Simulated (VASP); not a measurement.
MgCd2SO2: single point with PBE

The system is MgCd2SO2.

```
Mg Cd S O
1.0
    -2.83388    2.83388    3.68772
     2.83388   -2.83388    3.68772
     2.83388    2.83388   -3.68772
Mg Cd S O
1 2 1 2
Direct
  0.50000 0.50000 0.00000
  0.75000 0.25000 0.50000
  0.25000 0.75000 0.50000
  0.00000 0.00000 0.00000
  0.19610 0.19610 0.00000
  0.80390 0.80390 0.00000
```

The cell was generated, and may not be a known phase.

| Item | Value |
| --- | --- |
| Program | VASP 6.6.1 |
| Task | single point |
| Functional | PBE |
| Potentials or basis | VASP PAW PBE potentials, release 64 (Mg_sv, Cd_sv_GW, S, O) |
| Cutoff | 840 eV |
| k mesh | 4 × 4 × 4 |
| Occupations | gaussian, width 0.1 eV |
| Spin | no spin polarisation |

The pressure is 10.7 GPa, the largest force is 8.187 eV/Å and the band gap on the k mesh is zero (bands 34 and 35 overlap by 0.29 eV).

Forces on the atoms (eV/Å):
```
Mg   0.000  0.000  0.000
Cd   0.000  0.000  0.000
Cd   0.000  0.000  0.000
S    0.000  0.000  0.000
O    0.000  0.000  8.187
O    0.000  0.000 -8.187
```

Stress tensor (GPa, compression positive):
```
 3.97  0.00  0.00
 0.00  3.97  0.00
 0.00  0.00 24.18
```

Levels at points of the mesh, in eV from the Fermi level:
```csv
k point,band 30,band 31,band 32,band 33,band 34,band 35,band 36,band 37,band 38,band 39
"(0.00, 0.00, 0.00)",-6.04,-5.55,-0.38,-0.24,-0.24,0.20,1.16,3.41,3.55,3.55
"(0.50, 0.00, 0.00)",-5.84,-3.32,-2.26,-0.82,-0.11,0.17,1.49,1.71,2.98,3.90
"(0.50, 0.50, 0.00)",-5.28,-3.26,-2.03,-1.29,0.25,0.27,0.36,2.40,2.49,3.74
"(0.50, 0.50, 0.50)",-5.66,-2.33,-2.26,-1.78,-1.58,0.28,0.28,1.29,1.29,6.01
```

Run time: 5.8 min on 1 thread of Intel(R) Xeon(R) 6975P-C (Granite Rapids) (shared host), peak memory 0.49 GiB.

Caveat: the stress differs along the axes, from 4 to 24 GPa; semilocal functionals underestimate gaps, and a narrow one can read as zero; forces of over 1 eV/Å act on the atoms, so gaps and moduli don't describe the material at rest.
